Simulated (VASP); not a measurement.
# Nb (Im-3m) in VASP: further runs

The runs below take Nb through single point, with PBE.

Program: VASP 6.6.1. These are calculated values, not measurements. Logs are shortened: lines on timing, memory, paths and dates and some standing lists are left out, and cuts for length are marked.

## Step 1: The cell of the first run

It takes space group Im-3m (No. 229, cubic). The conventional cell has a = 3.237 Å, b = 3.237 Å, c = 3.237 Å, α = 90.00°, β = 90.00°, γ = 90.00°. Nb (site symmetry m-3m) has 14 Nb at 2.80 to 3.24 Å within 3.7 Å.

## Step 2: Single point, PBE

INCAR

```
SYSTEM = Nb
PREC = Accurate ; ENCUT = 500
EDIFF = 1E-6 ; ISMEAR = 0
SIGMA = 0.1 ; LREAL = .False.
LASPH = .True. ; NELM = 120
ALGO = Normal ; ISIF = 2
LWAVE = .False. ; LCHARG = .False.
GGA = PE ; NBANDS = 12
GGA_COMPAT = .False.
```

KPOINTS

```
Automatic mesh
0
Gamma
  8 8 8
  0 0 0
```

POSCAR

```
Nb
1.0
   -1.6185539314      1.6185539314      1.6185539314
    1.6185539314     -1.6185539314      1.6185539314
    1.6185539314      1.6185539314     -1.6185539314
Nb
1
Direct
    0.0000000000      0.0000000000      0.0000000000
```

Potentials or basis: VASP PAW PBE potentials, release 64 (Nb_sv).

The run is started by

```console
$ cat potpaw_PBE.64/Nb_sv/POTCAR > POTCAR
$ mpirun -np 1 vasp_std > vasp.out
```

OUTCAR:

```text
SYSTEM = Nb
   PREC = Accurate
   ENCUT = 500
   EDIFF = 1E-6
   ISMEAR = 0
   LREAL = .False.
   LASPH = .True.
   NELM = 120
   ISIF = 2
   GGA = PE

 ion  position               nearest neighbor table
   1  0.000  0.000  0.000-

  LATTYP: Found a body centered cubic cell.
 ALAT       =     3.2371078628

  Lattice vectors:

 A1 = (  -1.6185539314,   1.6185539314,   1.6185539314)
 A2 = (   1.6185539314,  -1.6185539314,   1.6185539314)
 A3 = (   1.6185539314,   1.6185539314,  -1.6185539314)

Analysis of symmetry for initial positions (statically):
=====================================================================
 Subroutine PRICEL returns:
 Original cell was already a primitive cell.

 Routine SETGRP: Setting up the symmetry group for a
 body centered cubic supercell.

 Subroutine GETGRP returns: Found 48 space group operations
 (whereof 48 operations were pure point group operations)
 out of a pool of 48 trial point group operations.

The static configuration has the point symmetry O_h .

Analysis of symmetry for dynamics (positions and initial velocities):
=====================================================================
 Subroutine PRICEL returns:
 Original cell was already a primitive cell.

 Routine SETGRP: Setting up the symmetry group for a
 body centered cubic supercell.

 Subroutine GETGRP returns: Found 48 space group operations
 (whereof 48 operations were pure point group operations)
 out of a pool of 48 trial point group operations.

The dynamic configuration has the point symmetry O_h .

 Subroutine INISYM returns: Found 48 space group operations
 (whereof 48 operations are pure point group operations),
 and found     1 'primitive' translations

----------------------------------------------------------------------------------------

                                     Primitive cell

  volume of cell :      16.9606

  direct lattice vectors                    reciprocal lattice vectors
    -1.618553931  1.618553931  1.618553931     0.000000000  0.308917726  0.308917726
     1.618553931 -1.618553931  1.618553931     0.308917726  0.000000000  0.308917726
     1.618553931  1.618553931 -1.618553931     0.308917726  0.308917726  0.000000000

  length of vectors
     2.803417644  2.803417644  2.803417644     0.436875638  0.436875638  0.436875638

  position of ions in fractional coordinates (direct lattice)
     0.000000000  0.000000000  0.000000000

  ion indices of the primitive-cell ions
   primitive index   ion index
[... 81 lines left out ...]
   POTIM  = 0.5000    time-step for ionic-motion
   TEBEG  =    0.0;   TEEND  =   0.0 temperature during run
   PSTRESS=    0.0 pullay stress
   NELECT =      13.0000    total number of electrons
   NUPDOWN=      -1.0000    fix difference up-down
   EMIN   =  10.00;   EMAX   =-10.00  energy-range for DOS
   EFERMI =   0.00;   METHOD = LEGACY
   ISMEAR =     0;   SIGMA  =   0.10  broadening in eV -4-tet -1-fermi 0-gaus
   EFERMI_NEDOS =   21; number of points for ismear=-14 and -15
   IALGO  =     38    algorithm
   IMIX   =      4    mixing-type and parameters
     AMIX     =   0.40;   BMIX     =  1.00
     AMIX_MAG =   1.60;   BMIX_MAG =  1.00
  volume/ion in A,a.u.               =      16.96       114.46
  Fermi-wavevector in a.u.,A,eV,Ry     =   1.498219  2.831224 30.540476  2.244662
  Thomas-Fermi vector in A             =   2.610007
   LORBIT       =      0    0 simple, 1 ext, 2 COOP (PROOUT), +10 PAW based schemes
   GGA     = PE    functional components
   LHFCALC =     F    Hartree Fock is set to
   AEXX    =    0.0000 exact exchange contribution
   IVDW    =     0    specifies the selected vdW correction
   LEPSILON=     F    determine dielectric tensor
   LRPA    =     F    only Hartree local field effects (RPA)
 non-spin polarized calculation
 Gauss-broadening in eV      SIGMA  =   0.10
  energy-cutoff  :      500.00
  volume of cell :       16.96
 maximum number of plane-waves:       456
   NGX = 11   NGY = 11   NGZ = 11

 number of electron      12.9999998 magnetization

 Free energy of the ion-electron system (eV)
  ---------------------------------------------------
  ext. energy  EPLUGINS =         0.00000000
  ---------------------------------------------------
  free energy    TOTEN  =       -10.19708422 eV

  energy without entropy =      -10.19018255  energy(sigma->0) =      -10.19363339

 E-fermi :  11.8995     XC(G=0): -12.8191

 val. band max:       11.8878618396   @ k =   0.3750   0.2500   0.0000
 cond. band min:      11.9146419464   @ k =   0.2500   0.0000   0.0000
 fundamental gap:      0.0267801068
 Fermi energy:        11.8994580903

 k-point     1 :       0.0000    0.0000    0.0000
  band No.  band energies     occupation
      1     -42.2974      2.00000
      2     -17.4495      2.00000
      3     -17.4495      2.00000
      4     -17.4495      2.00000
      5       5.9907      2.00000
      6      12.3645      0.00000
      7      12.3645      0.00000
      8      12.3645      0.00000
      9      15.4794      0.00000
     10      15.4794      0.00000
     11      26.4209      0.00000
     12      26.4209      0.00000
[... 331 lines left out ...]
 k-point    24 :      -0.3750    0.3750    0.2500
  band No.  band energies     occupation
      1     -41.9190      2.00000
      2     -18.6578      2.00000
      3     -18.1865      2.00000
      4     -18.0455      2.00000
      5       9.4567      2.00000
      6      10.0242      2.00000
      7      13.0148      0.00000
      8      13.8287      0.00000
      9      16.7969      0.00000
     10      18.3348      0.00000
     11      26.6034      0.00000
     12      28.5868      0.00000

 [... further k-points ...]

------------------------ aborting loop because EDIFF is reached ----------------------------------------

  FORCE on cell =-STRESS in cart. coord.  units (eV):
  Direction    XX          YY          ZZ          XY          YZ          ZX
  --------------------------------------------------------------------------------------
  -------------------------------------------------------------------------------------
  Total        1.4330984      1.4330984      1.4330984     -0.0000000      0.0000000     -0.0000000
  in kB      135.3770597    135.3770597    135.3770597     -0.0000000      0.0000000     -0.0000000
  external PRESSURE =     135.3770597 kB  Pullay stress =       0.0000000 kB

 VOLUME and BASIS-vectors are now :
 -----------------------------------------------------------------------------
  energy-cutoff  :      500.00
  volume of cell :       16.96
      direct lattice vectors                 reciprocal lattice vectors
    -1.618553931  1.618553931  1.618553931     0.000000000  0.308917726  0.308917726
     1.618553931 -1.618553931  1.618553931     0.308917726  0.000000000  0.308917726
     1.618553931  1.618553931 -1.618553931     0.308917726  0.308917726  0.000000000

 POSITION                                       TOTAL-FORCE (eV/Angst)
 -----------------------------------------------------------------------------------
      0.00000      0.00000      0.00000        -0.000000      0.000000     -0.000000
 -----------------------------------------------------------------------------------
    total drift:                                0.000000     -0.000000      0.000000

  FREE ENERGIE OF THE ION-ELECTRON SYSTEM (eV)
  ---------------------------------------------------
  free  energy   TOTEN  =       -10.1970842196 eV

  energy  without entropy=      -10.1901825546  energy(sigma->0) =      -10.19363339
```

OSZICAR:

```text
N       E                     dE             d eps       ncg     rms          rms(c)
DAV:   1     0.115028730837E+03    0.11503E+03   -0.71886E+03   704   0.105E+03
DAV:   2    -0.599349496487E+01   -0.12102E+03   -0.11683E+03   772   0.386E+02
DAV:   3    -0.102986720590E+02   -0.43052E+01   -0.40702E+01  1000   0.642E+01
DAV:   4    -0.105667389369E+02   -0.26807E+00   -0.26676E+00   968   0.149E+01
DAV:   5    -0.105754959803E+02   -0.87570E-02   -0.87554E-02  1008   0.228E+00    0.781E+00
DAV:   6    -0.102298263389E+02    0.34567E+00   -0.53855E-01  1112   0.945E+00    0.284E+00
DAV:   7    -0.101905461442E+02    0.39280E-01   -0.17991E-01  1136   0.546E+00    0.982E-01
DAV:   8    -0.101970032470E+02   -0.64571E-02   -0.13655E-02   816   0.156E+00    0.362E-02
DAV:   9    -0.101970696269E+02   -0.66380E-04   -0.10341E-03  1104   0.275E-01    0.484E-02
DAV:  10    -0.101970919783E+02   -0.22351E-04   -0.35795E-05   800   0.784E-02    0.177E-02
DAV:  11    -0.101970845647E+02    0.74136E-05   -0.63063E-06   928   0.415E-02    0.299E-03
DAV:  12    -0.101970842196E+02    0.34514E-06   -0.19505E-07   492   0.603E-03
   1 F= -.10197084E+02 E0= -.10193633E+02  d E =-.690166E-02
```

stdout:

```text
POSCAR found type information on POSCAR Nb
 POSCAR found :  1 types and       1 ions
 scaLAPACK will be used
 LDA part: xc-table for (Slater+PW92), standard interpolation
 POSCAR, INCAR and KPOINTS ok, starting setup
 FFT: planning ... GRIDC
 FFT: planning ... GRID_SOFT
 FFT: planning ... GRID
 WAVECAR not read
 entering main loop
```

Run time: 5.2 s. Hardware: 1 thread of Intel Xeon 6975P-C, shared host; peak memory 0.12 GiB.

What came out:

```yaml
Free_energy: -10.1971 eV
Pressure: 13.5 GPa
```

Levels at points of the mesh, in eV from the Fermi level:
| k point | band 3 | band 4 | band 5 | band 6 | band 7 | band 8 | band 9 | band 10 |
| --- | --- | --- | --- | --- | --- | --- | --- | --- |
| (0.00, 0.00, 0.00) | -29.35 | -29.35 | -5.91 | 0.47 | 0.47 | 0.47 | 3.58 | 3.58 |
| (0.50, 0.00, 0.00) | -29.86 | -29.37 | -3.85 | -1.72 | 2.74 | 3.65 | 4.38 | 6.99 |
| (0.50, 0.50, 0.50) | -30.45 | -30.45 | -3.95 | -3.95 | 6.14 | 6.14 | 6.14 | 9.74 |

(Continued in part 2 of 2.)
